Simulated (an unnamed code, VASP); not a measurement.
# Two plane-wave programs on In3GaCu

```
In Ga Cu
1.0
     5.06202    0.00000    0.00000
     0.00000    5.06202    0.00000
     0.00000    0.00000    5.11755
In Ga Cu
3 1 1
Direct
  0.50000 0.50000 0.95566
  0.00000 0.50000 0.50496
  0.50000 0.00000 0.50496
  0.00000 0.00000 0.04619
  0.50000 0.50000 0.44823
```

Alike in both runs: functional PBE; k mesh 8 × 8 × 8; occupations gaussian, width 0.1 eV; no spin polarisation.

The unnamed code relaxed the structure, and its values are those at the end. VASP's run is a single point on that final structure, the one shown.

|  | VASP | unnamed code |
| --- | --- | --- |
| version | VASP 6.6.1 | unnamed code |
| potentials or method | VASP PAW PBE potentials, release 64 (In_d, Ga_d, Cu) | scalar-relativistic, plane waves, PAW |
| plane-wave cutoff (eV) | 600 | 420 |
| valence electrons in the cell | 63 | 71 |

The unnamed code gave:

| Item | Value |
| --- | --- |
| gap on the k mesh at the Fermi level (eV) | none |
| pressure (GPa) | 0.0 |

Estimate VASP's values.

gap on the k mesh at the Fermi level (eV): none; pressure (GPa): 0.1.

A gap of «none» marks a metal or a gap that the smearing closes. VASP's potentials hold 63 valence electrons a cell and the unnamed code's 71, so a difference there can come from the potentials and not from the codes.

Run times:

- unnamed code: 180 s of wall time on 1 thread of an Intel Xeon 6975P-C (Granite Rapids), started by `dft run input.yaml --threads 1 --pin off --max-ram 2560MiB --backend cpu --events-out ev --progress --plain --runs-dir out`.

Each run was timed once on a host shared with other jobs, which can slow it. The unnamed code's time covers its whole relaxation, of 7 steps. The unnamed code was a development build.
